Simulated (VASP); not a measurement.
# SiGe (P-1) in VASP: single point with PBE

Aim: the single point of SiGe with PBE.

All numbers are computed with VASP 6.6.1; they aren't measurements. Logs are shortened: lines on timing, memory, paths and dates and some standing lists are left out, and cuts for length are marked.

## Step 1: The cell of the first run

The typed cell holds 4 atoms: a = 6.802 Å, b = 6.777 Å, c = 6.790 Å, α = 33.05°, β = 34.14°, γ = 33.60°.

## Step 2: Single point, PBE (shear xy strain +3.9%)

INCAR

```
PREC = Accurate
ENCUT = 520
EDIFF = 1E-7
ISMEAR = -1
SIGMA = 0.02
LREAL = F
LASPH = T
NELM = 100
ALGO = Normal
ISIF = 2
LWAVE = F
LCHARG = T
GGA = PE
LELF = T
LVHAR = T
NBANDS = 26
```

KPOINTS

```
Automatic mesh
0
Gamma
  8 8 8
```

POSCAR

```
SiGe
1.0
    1.9839762093      1.1708244067      6.4003363544
   -1.9400250595      1.0946987821      6.4003363544
   -0.0439511499     -2.2655231888      6.4003363544
Si Ge
2 2
Direct
    0.4406300725      0.4369092733      0.4389469253
    0.5593699275      0.5630907267      0.5610530747
    0.9395640500      0.9321846060      0.9361998525
    0.0604359500      0.0678153940      0.0638001475
```

Potentials or basis: VASP PAW PBE potentials, release 64 (Si, Ge_d).

Run with:

```
cat potpaw_PBE.64/Si/POTCAR potpaw_PBE.64/Ge_d/POTCAR > POTCAR
mpirun -np 1 vasp_std > vasp.out
```

OUTCAR:

```text
PREC = Accurate
   ENCUT = 520
   EDIFF = 1E-7
   ISMEAR = -1
   LREAL = F
   LASPH = T
   NELM = 100
   ISIF = 2
   GGA = PE

 ion  position               nearest neighbor table
   1  0.441  0.437  0.439-   2 2.35   4 2.38   4 2.40   4 2.42
   2  0.559  0.563  0.561-   1 2.35   3 2.38   3 2.40   3 2.42
   3  0.940  0.932  0.936-   2 2.38   2 2.40   2 2.42   4 2.46
   4  0.060  0.068  0.064-   1 2.38   1 2.40   1 2.42   3 2.46

  LATTYP: Found a triclinic cell.
 ALAT       =     3.9247396179
 B/A-ratio  =     1.0166558631
 C/A-ratio  =     1.7267131717
 COS(alpha) =     0.0063779853
 COS(beta)  =     0.2830832744
 COS(gamma) =     0.5248473583

  Lattice vectors:

 A1 = (  -3.9240012688,  -0.0761256246,   0.0000000000)
 A2 = (  -2.0279273592,  -3.4363475955,   0.0000000000)
 A3 = (  -1.9400250595,   1.0946987821,   6.4003363544)

Analysis of symmetry for initial positions (statically):
=====================================================================
 Subroutine PRICEL returns:
 Original cell was already a primitive cell.

 Routine SETGRP: Setting up the symmetry group for a
 triclinic supercell.

 Subroutine GETGRP returns: Found  2 space group operations
 (whereof  2 operations were pure point group operations)
 out of a pool of  2 trial point group operations.

The static configuration has the point symmetry S_2 .

Analysis of symmetry for dynamics (positions and initial velocities):
=====================================================================
 Subroutine PRICEL returns:
 Original cell was already a primitive cell.

 Routine SETGRP: Setting up the symmetry group for a
 triclinic supercell.

 Subroutine GETGRP returns: Found  2 space group operations
 (whereof  2 operations were pure point group operations)
 out of a pool of  2 trial point group operations.

The dynamic configuration has the point symmetry S_2 .

 Subroutine INISYM returns: Found  2 space group operations
 (whereof  2 operations are pure point group operations),
 and found     1 'primitive' translations

----------------------------------------------------------------------------------------

                                     Primitive cell

  volume of cell :      85.3156

[... 82 lines left out ...]
 SYSTEM =  unknown system
   PREC   = accura    normal or accurate (medium, high low for compatibility)
   ISTART =      0    job   : 0-new  1-cont  2-samecut
   ICHARG =      2    charge: 1-file 2-atom 10-const
   ISPIN  =      1    spin polarized calculation?
   LNONCOLLINEAR =      F non collinear calculations
   LSORBIT =      F    spin-orbit coupling
   LASPH  =      T    aspherical Exc in radial PAW
   ENCUT  =  520.0 eV  38.22 Ry    6.18 a.u.  12.65 12.60 12.62*2*pi/ulx,y,z
   NELM   =    100;   NELMIN=  2; NELMDL= -5     # of ELM steps
   EDIFF  = 0.1E-06   stopping-criterion for ELM
   LREAL  =      F    real-space projection
   EDIFFG = 0.1E-05   stopping-criterion for IOM
   NSW    =      0    number of steps for IOM
   IBRION =     -1    ionic relax: 0-MD 1-quasi-New 2-CG
   NFREE  =      0    steps in history (QN), initial steepest desc. (CG)
   ISIF   =      2    stress and relaxation
   ISYM   =      2    0-nonsym 1-usesym 2-fastsym
   POTIM  = 0.5000    time-step for ionic-motion
   TEBEG  =    0.0;   TEEND  =   0.0 temperature during run
   PSTRESS=    0.0 pullay stress
   NELECT =      36.0000    total number of electrons
   NUPDOWN=      -1.0000    fix difference up-down
   EMIN   =  10.00;   EMAX   =-10.00  energy-range for DOS
   EFERMI =   0.00;   METHOD = LEGACY
   ISMEAR =    -1;   SIGMA  =   0.02  broadening in eV -4-tet -1-fermi 0-gaus
   EFERMI_NEDOS =   21; number of points for ismear=-14 and -15
   IALGO  =     38    algorithm
   IMIX   =      4    mixing-type and parameters
     AMIX     =   0.40;   BMIX     =  1.00
     AMIX_MAG =   1.60;   BMIX_MAG =  1.00
  volume/ion in A,a.u.               =      21.33       143.93
  Fermi-wavevector in a.u.,A,eV,Ry     =   1.227909  2.320412 20.514334  1.507761
  Thomas-Fermi vector in A             =   2.362855
   LORBIT       =      0    0 simple, 1 ext, 2 COOP (PROOUT), +10 PAW based schemes
   GGA     = PE    functional components
   LHFCALC =     F    Hartree Fock is set to
   AEXX    =    0.0000 exact exchange contribution
   IVDW    =     0    specifies the selected vdW correction
   LEPSILON=     F    determine dielectric tensor
   LRPA    =     F    only Hartree local field effects (RPA)
 non-spin polarized calculation
  energy-cutoff  :      520.00
  volume of cell :       85.32
 maximum number of plane-waves:      2321
 NGX is ok and might be reduce to    54
   NGX = 25   NGY = 25   NGZ = 25

 number of electron      35.9999999 magnetization

 Free energy of the ion-electron system (eV)
  ---------------------------------------------------
  ext. energy  EPLUGINS =         0.00000000
  ---------------------------------------------------
  free energy    TOTEN  =       -19.76750617 eV

  energy without entropy =      -19.76749520  energy(sigma->0) =      -19.76750069

 E-fermi :   5.6149     XC(G=0):  -9.6885

 val. band max:        5.5275503648   @ k =   0.0000   0.0000   0.0000
 cond. band min:       5.7025887863   @ k =   0.5000   0.0000   0.5000
 fundamental gap:      0.1750384215
 Fermi energy:         5.6148978987

 k-point     1 :       0.0000    0.0000    0.0000
  band No.  band energies     occupation
      1     -19.1305      2.00000
      2     -19.0430      2.00000
      3     -19.0395      2.00000
      4     -19.0046      2.00000
      5     -19.0042      2.00000
      6     -18.9896      2.00000
[... 685 lines left out ...]
     25      11.0023      0.00000
     26      13.2835      0.00000

 [... further k-points ...]
[... 5 lines left out ...]
  --------------------------------------------------------------------------------------
  -------------------------------------------------------------------------------------
  Total        1.1713047      1.2427554      1.1340038     -1.2867167     -0.0076991      0.2790417
  in kB       21.9964316     23.3382363     21.2959420    -24.1638026     -0.1445854      5.2402435
  external PRESSURE =      22.2102033 kB  Pullay stress =       0.0000000 kB

 VOLUME and BASIS-vectors are now :
 -----------------------------------------------------------------------------
  energy-cutoff  :      520.00
  volume of cell :       85.32
      direct lattice vectors                 reciprocal lattice vectors
     1.983976209  1.170824407  6.400336354     0.252082408  0.142242650  0.052080596
    -1.940025059  1.094698782  6.400336354    -0.257793320  0.152134239  0.052080596
    -0.043951150 -2.265523189  6.400336354     0.005710912 -0.294376889  0.052080596

 POSITION                                       TOTAL-FORCE (eV/Angst)
 -----------------------------------------------------------------------------------
      0.00729     -0.00026      8.42595         0.019246     -0.000075      0.071370
     -0.00729      0.00026     10.77505        -0.019246      0.000075     -0.071370
      0.01446     -0.00046     17.97181         0.020878     -0.000391     -0.054622
     -0.01446      0.00046      1.22919        -0.020878      0.000391      0.054622
 -----------------------------------------------------------------------------------
    total drift:                               -0.000000     -0.000000      0.000000

  FREE ENERGIE OF THE ION-ELECTRON SYSTEM (eV)
  ---------------------------------------------------
  free  energy   TOTEN  =       -19.7675061747 eV

  energy  without entropy=      -19.7674952027  energy(sigma->0) =      -19.76750069
```

It took 10 min on 1 thread of Intel Xeon 6975P-C (Granite Rapids), shared host; peak memory 0.69 GiB.

Results:

```
Free energy            : -19.7675 eV
Pressure               : 2.2 GPa
Largest force          : 0.074 eV/Å
Band gap on the k mesh : 0.17 eV, indirect (least direct gap 0.74 eV)
```

Forces in eV/Å, atoms in the order of the input:
```
Si   0.019  0.000  0.071
Si  -0.019  0.000 -0.071
Ge   0.021  0.000 -0.055
Ge  -0.021  0.000  0.055
```

Stress tensor (GPa, compression positive):
```
 2.20 -2.42  0.52
-2.42  2.33 -0.01
 0.52 -0.01  2.13
```

Levels at points of the mesh, in eV from the valence-band top:
```csv
k point,band 15,band 16,band 17,band 18,band 19,band 20,band 21,band 22
"(0.00, 0.00, 0.00)",-1.32,-0.32,-0.20,0.00,0.74,1.39,2.27,2.39
"(0.50, 0.00, 0.00)",-3.83,-3.77,-2.28,-2.20,1.56,1.64,4.22,4.27
"(0.00, 0.50, 0.00)",-3.79,-3.71,-2.72,-2.64,1.08,1.14,4.33,4.45
"(0.50, 0.50, 0.00)",-3.12,-3.12,-1.48,-1.41,0.25,0.62,1.11,3.37
"(0.00, 0.00, 0.50)",-3.81,-3.73,-2.50,-2.42,1.32,1.39,4.27,4.36
"(0.50, 0.00, 0.50)",-3.34,-3.06,-1.68,-1.47,0.18,0.36,1.03,3.20
"(0.00, 0.50, 0.50)",-3.17,-2.90,-1.42,-1.24,0.27,0.88,1.24,3.43
"(0.50, 0.50, 0.50)",-1.14,-1.13,-0.84,-0.83,1.16,1.22,3.24,3.36
```

Caveat: the cell differs from its parent crystal (shear xy strain +3.9%). A k mesh can miss the band edges.
